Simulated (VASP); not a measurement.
Write the native input for VASP 6.6.1 that does the following.

```yaml
Task: single point
Functional: r2SCAN
Dispersion: rVV10
Potentials_or_basis: VASP PAW PBE potentials, release 64 (W_sv)
Cutoff: 550 eV
k_mesh: 18 × 18 × 18
Occupations: gaussian, width 0.1 eV
Spin: no spin polarisation
Dipole_correction: no
Further_INCAR_settings: ALGO = Normal; EDIFF = 1e-06; NBANDS = 13
```

The system is W.

```
W
1.0
    -1.58032    1.58032    1.58032
     1.58032   -1.58032    1.58032
     1.58032    1.58032   -1.58032
W
1
Direct
  0.00000 0.00000 0.00000
```

The input as run:

POSCAR

```
W
1.0
   -1.5803220128      1.5803220128      1.5803220128
    1.5803220128     -1.5803220128      1.5803220128
    1.5803220128      1.5803220128     -1.5803220128
W
1
Direct
    0.0000000000      0.0000000000      0.0000000000
```

INCAR.step1

```
SYSTEM = W
PREC = Accurate
ENCUT = 550
ISMEAR = 0
SIGMA = 0.1
LREAL = .False.
LASPH = .True.
NELM = 120
NBANDS = 13
GGA = PE
ALGO = Normal
EDIFF = 1E-5
LWAVE = .True.
LCHARG = .False.
GGA_COMPAT = .False.
```

INCAR.step2

```
SYSTEM = W
PREC = Accurate
ENCUT = 550
EDIFF = 1E-6
ISMEAR = 0
SIGMA = 0.1
LREAL = .False.
LASPH = .True.
NELM = 120
ALGO = Normal
ISIF = 2
LWAVE = .False.
LCHARG = .False.
METAGGA = R2SCAN
LMIXTAU = .True.
LUSE_VDW = .True.
IVDW_NL = 2
BPARAM = 11.95
CPARAM = 0.0093
NBANDS = 13
ISTART = 1
GGA_COMPAT = .False.
```

KPOINTS

```
Automatic mesh
0
Gamma
  18 18 18
  0 0 0
```

Potentials or basis: VASP PAW PBE potentials, release 64 (W_sv).

Run with:

```console
$ cat potpaw_PBE.64/W_sv/POTCAR > POTCAR
$ cp INCAR.step1 INCAR
$ mpirun -np 1 vasp_std > vasp.out
$ cp INCAR.step2 INCAR
$ mpirun -np 1 vasp_std > vasp.out
```

Results of the run:

The pressure is 2.1 GPa and the band gap on the k mesh is zero (bands 7 and 8 overlap by 6.67 eV).

Caveat: the PAW data sets were made with another functional, which shifts forces and pressure a little; spin-orbit coupling is left out, which moves the levels of the heavy elements.

Wall time 82 s on 1 thread of Intel Xeon 8481C, on a shared host, peak memory 0.24 GiB.
